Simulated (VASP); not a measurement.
A run of VASP 6.6.1 is set up as follows.

The input INCAR:

```
ALGO     = Fast           # electronic algorithm
EDIFF    = 1E-6           # SCF threshold, eV
ENCUT    = 520            # plane-wave cutoff, eV
GGA      = PE             # functional
ISIF     = 2              # what is computed and relaxed
ISMEAR   = 0              # smearing method
LASPH    = T              # aspherical terms in the spheres
LCHARG   = F              # write CHGCAR
LREAL    = F              # projectors in reciprocal space
LWAVE    = F              # write WAVECAR
NBANDS   = 19             # bands
NELM     = 80             # most SCF steps
PREC     = Accurate       # precision mode
SIGMA    = 0.15           # smearing width, eV
```

Contents of KPOINTS:

```
k-points
0
Gamma
  24 24 10
```

Contents of POSCAR:

```
Zn
1.0
    2.6647980532      0.0000000000      0.0000000000
   -1.3323990266      2.2039325836      0.0000000000
    0.0000000000      0.0000000000      4.9467000000
Zn
2
Direct
    0.3333333333      0.6666666667      0.2500000000
    0.6666666667      0.3333333333      0.7500000000
```

Potentials or basis: VASP PAW PBE potentials, release 64 (Zn).

The run is started by

```bash
$ cat potpaw_PBE.64/Zn/POTCAR > POTCAR
$ mpirun -np 1 vasp_std > vasp.out
```

Q: Estimate the pressure.

A: 5.2 GPa.

Q: Estimate the band gap on the k mesh.

A: Zero (bands 12 and 13 overlap by 4.98 eV).

Stress tensor (GPa, compression positive):
```
2.25 0.00 0.00
0.00 9.49 0.00
0.00 0.00 3.88
```

Caveat: the cell differs from its parent crystal (strain -0.0450 x Voigt [0, 1, 0, 0, 0, 0]); the stress differs along the axes, from 2 to 9 GPa.

Cost: the PBE single point behind this (2 atoms in its input) needed 4.3 min (wall time) on one MPI rank of Intel Xeon Platinum 8375C (Ice Lake). The host was shared with other jobs.
